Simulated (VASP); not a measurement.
# AlGa (Fm-3m) in VASP: a series of runs

Runs on AlGa. Level: PBE. Tasks: single point, relaxation of cell and atoms.

All numbers are computed with VASP 6.6.1; they aren't measurements. Logs are shortened: lines on timing, memory, paths and dates and some standing lists are left out, and cuts for length are marked.

### Step 1. The cell of the first run

Symmetry: Fm-3m, No. 225, cubic system. Conventional cell: a = 5.389 Å, b = 5.389 Å, c = 5.389 Å, α = 90.00°, β = 90.00°, γ = 90.00°. Within 3.6 Å of Al (site symmetry m-3m) lie 6 Ga at 2.69 Å. Within 3.6 Å of Ga (site symmetry m-3m) lie 6 Al at 2.69 Å.

The cell was generated, and may not be a known phase.

### Step 2. Single point, PBE

File INCAR:

```
SYSTEM = AlGa
  ALGO = Normal
  EDIFF = 1E-6
  ENCUT = 500
  GGA = PE
  GGA_COMPAT = .False.
  ISIF = 2
  ISMEAR = 0
  LASPH = .True.
  LCHARG = .False.
  LREAL = .False.
  LWAVE = .False.
  NBANDS = 15
  NELM = 120
  PREC = Accurate
  SIGMA = 0.1
```

File KPOINTS:

```
k-points
0
Gamma
  18 18 18
  0 0 0
```

File POSCAR:

```
AlGa
1.0
    0.0000000000      2.6946791410      2.6946791410
    2.6946791410      0.0000000000      2.6946791410
    2.6946791410      2.6946791410      0.0000000000
Al Ga
1 1
Direct
    0.5000000000      0.5000000000      0.5000000000
    0.0000000000      0.0000000000      0.0000000000
```

Potentials or basis: VASP PAW PBE potentials, release 64 (Al, Ga_d).

Run with:

```
> cat potpaw_PBE.64/Al/POTCAR potpaw_PBE.64/Ga_d/POTCAR > POTCAR
> mpirun -np 1 vasp_std > vasp.out
```

OUTCAR:

```text
SYSTEM = AlGa
   EDIFF = 1E-6
   ENCUT = 500
   GGA = PE
   ISIF = 2
   ISMEAR = 0
   LASPH = .True.
   LREAL = .False.
   NELM = 120
   PREC = Accurate

 ion  position               nearest neighbor table
   1  0.500  0.500  0.500-   2 2.69   2 2.69   2 2.69   2 2.69   2 2.69   2 2.69
   2  0.000  0.000  0.000-   1 2.69   1 2.69   1 2.69   1 2.69   1 2.69   1 2.69

  LATTYP: Found a face centered cubic cell.
 ALAT       =     5.3893582820

  Lattice vectors:

 A1 = (   0.0000000000,   2.6946791410,   2.6946791410)
 A2 = (   2.6946791410,   0.0000000000,   2.6946791410)
 A3 = (   2.6946791410,   2.6946791410,   0.0000000000)

Analysis of symmetry for initial positions (statically):
=====================================================================
 Subroutine PRICEL returns:
 Original cell was already a primitive cell.

 Routine SETGRP: Setting up the symmetry group for a
 face centered cubic supercell.

 Subroutine GETGRP returns: Found 48 space group operations
 (whereof 48 operations were pure point group operations)
 out of a pool of 48 trial point group operations.

The static configuration has the point symmetry O_h .

Analysis of symmetry for dynamics (positions and initial velocities):
=====================================================================
 Subroutine PRICEL returns:
 Original cell was already a primitive cell.

 Routine SETGRP: Setting up the symmetry group for a
 face centered cubic supercell.

 Subroutine GETGRP returns: Found 48 space group operations
 (whereof 48 operations were pure point group operations)
 out of a pool of 48 trial point group operations.

The dynamic configuration has the point symmetry O_h .

 Subroutine INISYM returns: Found 48 space group operations
 (whereof 48 operations are pure point group operations),
 and found     1 'primitive' translations

----------------------------------------------------------------------------------------

                                     Primitive cell

  volume of cell :      39.1337

  direct lattice vectors                    reciprocal lattice vectors
     0.000000000  2.694679141  2.694679141    -0.185550848  0.185550848  0.185550848
     2.694679141  0.000000000  2.694679141     0.185550848 -0.185550848  0.185550848
     2.694679141  2.694679141  0.000000000     0.185550848  0.185550848 -0.185550848

  length of vectors
     3.810851787  3.810851787  3.810851787     0.321383496  0.321383496  0.321383496

  position of ions in fractional coordinates (direct lattice)
     0.500000000  0.500000000  0.500000000
     0.000000000  0.000000000  0.000000000

  ion indices of the primitive-cell ions
   primitive index   ion index
                 1           1
                 2           2

----------------------------------------------------------------------------------------

 KPOINTS: k-points

Automatic generation of k-mesh.
 Grid dimensions read from file:
 generate k-points for:   18   18   18

 Generating k-lattice:

  Cartesian coordinates                     Fractional coordinates (reciprocal lattice)
    -0.010308380  0.010308380  0.010308380     0.055555556  0.000000000  0.000000000
     0.010308380 -0.010308380  0.010308380     0.000000000  0.055555556  0.000000000
     0.010308380  0.010308380 -0.010308380     0.000000000  0.000000000  0.055555556

  Length of vectors
     0.017854639  0.017854639  0.017854639

  Shift w.r.t. Gamma in fractional coordinates (k-lattice)
     0.000000000  0.000000000  0.000000000

 Subroutine IBZKPT returns following result:
 ===========================================

 Found    195 irreducible k-points:

 Following reciprocal coordinates:
            Coordinates               Weight
  0.000000  0.000000  0.000000      1.000000
  0.055556  0.000000  0.000000      8.000000
  0.111111  0.000000  0.000000      8.000000
  0.166667  0.000000  0.000000      8.000000
  0.222222  0.000000  0.000000      8.000000
  0.277778  0.000000  0.000000      8.000000
[... 16 lines left out ...]
 -0.277778  0.055556  0.000000     24.000000
 -0.222222  0.055556  0.000000     24.000000
 [... further k-points ...]
   k-points           NKPTS =    195   k-points in BZ     NKDIM =    195   number of bands    NBANDS=     15
   number of dos      NEDOS =    301   number of ions     NIONS =      2
   total plane-waves  NPLWV =  21952
   dimension x,y,z NGX =    28 NGY =   28 NGZ =   28
   dimension x,y,z NGXF=    56 NGYF=   56 NGZF=   56
   ions per type =               1   1
   NGX,Y,Z   is equivalent  to a cutoff of  12.21, 12.21, 12.21 a.u.
   NGXF,Y,Z  is equivalent  to a cutoff of  24.43, 24.43, 24.43 a.u.
 SYSTEM =  AlGa
   PREC   = accura    normal or accurate (medium, high low for compatibility)
   ISTART =      0    job   : 0-new  1-cont  2-samecut
   ICHARG =      2    charge: 1-file 2-atom 10-const
   ISPIN  =      1    spin polarized calculation?
   LNONCOLLINEAR =      F non collinear calculations
   LSORBIT =      F    spin-orbit coupling
   LASPH  =      T    aspherical Exc in radial PAW
   ENCUT  =  500.0 eV  36.75 Ry    6.06 a.u.   6.95  6.95  6.95*2*pi/ulx,y,z
   NELM   =    120;   NELMIN=  2; NELMDL= -5     # of ELM steps
   EDIFF  = 0.1E-05   stopping-criterion for ELM
   LREAL  =      F    real-space projection
   EDIFFG = 0.1E-04   stopping-criterion for IOM
   NSW    =      0    number of steps for IOM
   IBRION =     -1    ionic relax: 0-MD 1-quasi-New 2-CG
   NFREE  =      0    steps in history (QN), initial steepest desc. (CG)
   ISIF   =      2    stress and relaxation
   ISYM   =      2    0-nonsym 1-usesym 2-fastsym
   POTIM  = 0.5000    time-step for ionic-motion
   TEBEG  =    0.0;   TEEND  =   0.0 temperature during run
   PSTRESS=    0.0 pullay stress
   NELECT =      16.0000    total number of electrons
   NUPDOWN=      -1.0000    fix difference up-down
   EMIN   =  10.00;   EMAX   =-10.00  energy-range for DOS
   EFERMI =   0.00;   METHOD = LEGACY
   ISMEAR =     0;   SIGMA  =   0.10  broadening in eV -4-tet -1-fermi 0-gaus
   EFERMI_NEDOS =   21; number of points for ismear=-14 and -15
   IALGO  =     38    algorithm
   IMIX   =      4    mixing-type and parameters
     AMIX     =   0.40;   BMIX     =  1.00
     AMIX_MAG =   1.60;   BMIX_MAG =  1.00
  volume/ion in A,a.u.               =      19.57       132.04
  Fermi-wavevector in a.u.,A,eV,Ry     =   1.215060  2.296131 20.087248  1.476371
  Thomas-Fermi vector in A             =   2.350460
   LORBIT       =      0    0 simple, 1 ext, 2 COOP (PROOUT), +10 PAW based schemes
   GGA     = PE    functional components
   LHFCALC =     F    Hartree Fock is set to
   AEXX    =    0.0000 exact exchange contribution
   IVDW    =     0    specifies the selected vdW correction
   LEPSILON=     F    determine dielectric tensor
   LRPA    =     F    only Hartree local field effects (RPA)
 non-spin polarized calculation
 Gauss-broadening in eV      SIGMA  =   0.10
  energy-cutoff  :      500.00
  volume of cell :       39.13
 maximum number of plane-waves:      1018
   NGX = 13   NGY = 13   NGZ = 13

 number of electron      15.9999998 magnetization

 Free energy of the ion-electron system (eV)
  ---------------------------------------------------
  ext. energy  EPLUGINS =         0.00000000
  ---------------------------------------------------
  free energy    TOTEN  =        -6.27197012 eV

  energy without entropy =       -6.26573314  energy(sigma->0) =       -6.26885163

 E-fermi :   5.4554     XC(G=0): -10.1419

 val. band max:        5.4534277294   @ k =   0.1667   0.0000   0.0000
 cond. band min:       5.4562282313   @ k =   0.2222   0.1111   0.0556
 fundamental gap:      0.0028005019
 Fermi energy:         5.4553704919

 k-point     1 :       0.0000    0.0000    0.0000
  band No.  band energies     occupation
      1      -9.2714      2.00000
      2      -9.2714      2.00000
      3      -9.2401      2.00000
      4      -9.2401      2.00000
      5      -9.2401      2.00000
      6      -4.8150      2.00000
      7       8.2497      0.00000
      8       8.2497      0.00000
      9       8.2497      0.00000
     10      11.0412      0.00000
     11      12.2662      0.00000
     12      12.2662      0.00000
     13      12.2662      0.00000
     14      14.6731      0.00000
     15      14.6731      0.00000

 k-point     2 :       0.0556    0.0000    0.0000
  band No.  band energies     occupation
      1      -9.2716      2.00000
      2      -9.2716      2.00000
      3      -9.2401      2.00000
      4      -9.2393      2.00000
      5      -9.2393      2.00000
      6      -4.7680      2.00000
      7       7.7338      0.00000
      8       8.2179      0.00000
      9       8.2179      0.00000
     10      11.2764      0.00000
     11      12.3562      0.00000
     12      12.3862      0.00000
     13      12.3862      0.00000
     14      13.9062      0.00000
     15      13.9062      0.00000

 k-point     3 :       0.1111    0.0000    0.0000
  band No.  band energies     occupation
      1      -9.2723      2.00000
      2      -9.2723      2.00000
      3      -9.2401      2.00000
      4      -9.2371      2.00000
      5      -9.2371      2.00000
      6      -4.6271      2.00000
      7       6.6626      0.00000
      8       8.1375      0.00000
      9       8.1375      0.00000
     10      11.3220      0.00000
     11      12.7299      0.00000
     12      12.7299      0.00000
     13      12.9061      0.00000
     14      12.9758      0.00000
     15      12.9758      0.00000
[... 343 lines left out ...]
 k-point    23 :      -0.2778    0.0556    0.0000
  band No.  band energies     occupation
      1      -9.2799      2.00000
      2      -9.2780      2.00000
      3      -9.2409      2.00000
      4      -9.2222      2.00000
      5      -9.2194      2.00000
      6      -3.4403      2.00000
      7       2.7151      2.00000
      8       7.0518      0.00000
      9       8.4829      0.00000
     10       9.8580      0.00000
     11      10.6456      0.00000
     12      11.0850      0.00000
     13      12.9525      0.00000
     14      14.5379      0.00000
     15      15.0352      0.00000

 k-point    24 :      -0.2222    0.0556    0.0000
  band No.  band energies     occupation
      1      -9.2777      2.00000
      2      -9.2753      2.00000
      3      -9.2406      2.00000
      4      -9.2276      2.00000
      5      -9.2246      2.00000
      6      -3.8919      2.00000
      7       3.8643      2.00000
      8       7.1123      0.00000
      9       8.4967      0.00000
     10      10.4569      0.00000
     11      11.1642      0.00000
     12      11.3081      0.00000
     13      13.4162      0.00000
     14      13.7339      0.00000
     15      14.1666      0.00000

 [... further k-points ...]
[... 5 lines left out ...]
  --------------------------------------------------------------------------------------
  -------------------------------------------------------------------------------------
  Total        0.0016143      0.0016143      0.0016143      0.0000000     -0.0000000     -0.0000000
  in kB        0.0660923      0.0660923      0.0660923      0.0000000     -0.0000000     -0.0000000
  external PRESSURE =       0.0660923 kB  Pullay stress =       0.0000000 kB

 VOLUME and BASIS-vectors are now :
 -----------------------------------------------------------------------------
  energy-cutoff  :      500.00
  volume of cell :       39.13
      direct lattice vectors                 reciprocal lattice vectors
     0.000000000  2.694679141  2.694679141    -0.185550848  0.185550848  0.185550848
     2.694679141  0.000000000  2.694679141     0.185550848 -0.185550848  0.185550848
     2.694679141  2.694679141  0.000000000     0.185550848  0.185550848 -0.185550848

 POSITION                                       TOTAL-FORCE (eV/Angst)
 -----------------------------------------------------------------------------------
      2.69468      2.69468      2.69468        -0.000000      0.000000      0.000000
      0.00000      0.00000      0.00000         0.000000     -0.000000     -0.000000
 -----------------------------------------------------------------------------------
    total drift:                               -0.000000     -0.000000      0.000000

  FREE ENERGIE OF THE ION-ELECTRON SYSTEM (eV)
  ---------------------------------------------------
  free  energy   TOTEN  =        -6.2719701213 eV

  energy  without entropy=       -6.2657331382  energy(sigma->0) =       -6.26885163
```

It took 64 s on 1 thread of Intel Xeon 8481C, shared host; peak memory 0.24 GiB.

Results:

```yaml
Free_energy: -6.2720 eV
Pressure: 0.0 GPa
Band_gap_on_the_k_mesh: zero (bands 8 and 9 overlap by 5.52 eV)
```

### Step 3. Relaxation of cell and atoms, PBE

This run uses another cell than the first one, of 16.94 Å³/atom.

File INCAR:

```
SYSTEM = AlGa
PREC = Accurate
ENCUT = 500
EDIFF = 1E-7
ISMEAR = 0
SIGMA = 0.1
LREAL = .FALSE.
LASPH = .TRUE.
NELM = 120
ALGO = Normal
ISIF = 3
LWAVE = .FALSE.
LCHARG = .FALSE.
GGA = PE
IBRION = 2
NSW = 90
EDIFFG = -0.04
GGA_COMPAT = .FALSE.
NELMIN = 4
```

File KPOINTS:

```
Automatic mesh
0
G
  6 6 6
  0 0 0
```

File POSCAR:

```
AlGa
1.0
    0.0000000000      2.5683890900      2.5683890900
    2.5683890900      0.0000000000      2.5683890900
    2.5683890900      2.5683890900      0.0000000000
Al Ga
1 1
Direct
    0.5000000000      0.5000000000      0.5000000000
    0.0000000000      0.0000000000      0.0000000000
```

Potentials or basis: VASP PAW PBE potentials, release 64 (Al, Ga_d).

Run with:

```
> cat potpaw_PBE.64/Al/POTCAR potpaw_PBE.64/Ga_d/POTCAR > POTCAR
> mpirun -np 1 vasp_std > vasp.out
```

Run time: 20 s. Hardware: 1 thread of Intel Xeon 8481C, shared host; peak memory 0.16 GiB.

Results (log left out):

| Property | Result |
| --- | --- |
| Free energy | -6.2321 eV |
| Relaxed volume | 19.47 Å³/atom |
| Relaxed cell | a = 3.804 Å, b = 3.804 Å, c = 3.804 Å, α = 60.00°, β = 60.00°, γ = 60.00° |
| Space group after relaxing (to 0.1 Å) | Fm-3m (No. 225) |
| Energy gained by relaxing | 75.2 meV/atom |
| Ionic steps | 3 |
| Pressure after relaxing | 0.0 GPa |
| Band gap on the k mesh | zero (bands 8 and 9 overlap by 4.94 eV) |

The path:
```tsv
step	energy change (eV)	largest force (eV/Å)	pressure (GPa)	volume (Å³)
1	0.0000	0.0000	10.53	33.89
2	-0.1482	0.0000	-1.00	39.65
3	-0.1503	0.0000	0.01	38.94
```

Final structure:
```cif
data_structure
_symmetry_space_group_name_H-M 'P 1'
_symmetry_Int_Tables_number 1
_cell_length_a 3.8044
_cell_length_b 3.8044
_cell_length_c 3.8044
_cell_angle_alpha 60.000
_cell_angle_beta 60.000
_cell_angle_gamma 60.000
_cell_volume 38.94
loop_
_atom_site_label
_atom_site_type_symbol
_atom_site_fract_x
_atom_site_fract_y
_atom_site_fract_z
_atom_site_occupancy
Al1 Al 0.50000 0.50000 0.50000 1
Ga1 Ga 0.00000 0.00000 0.00000 1
```

Levels at points of the mesh, in eV from the Fermi level:
| k point | band 4 | band 5 | band 6 | band 7 | band 8 | band 9 | band 10 | band 11 | band 12 |
| --- | --- | --- | --- | --- | --- | --- | --- | --- | --- |
| (0.00, 0.00, 0.00) | -14.66 | -14.66 | -10.25 | 2.86 | 2.86 | 2.86 | 5.71 | 6.88 | 6.88 |
| (0.50, 0.00, 0.00) | -14.62 | -14.62 | -6.82 | -5.98 | 2.72 | 2.72 | 3.76 | 3.76 | 5.50 |
| (0.50, 0.50, 0.00) | -14.61 | -14.61 | -5.91 | -4.19 | -0.59 | -0.59 | -0.53 | 3.19 | 12.92 |

The gap in the log of VASP goes by the Fermi energy; the results here count the filled bands.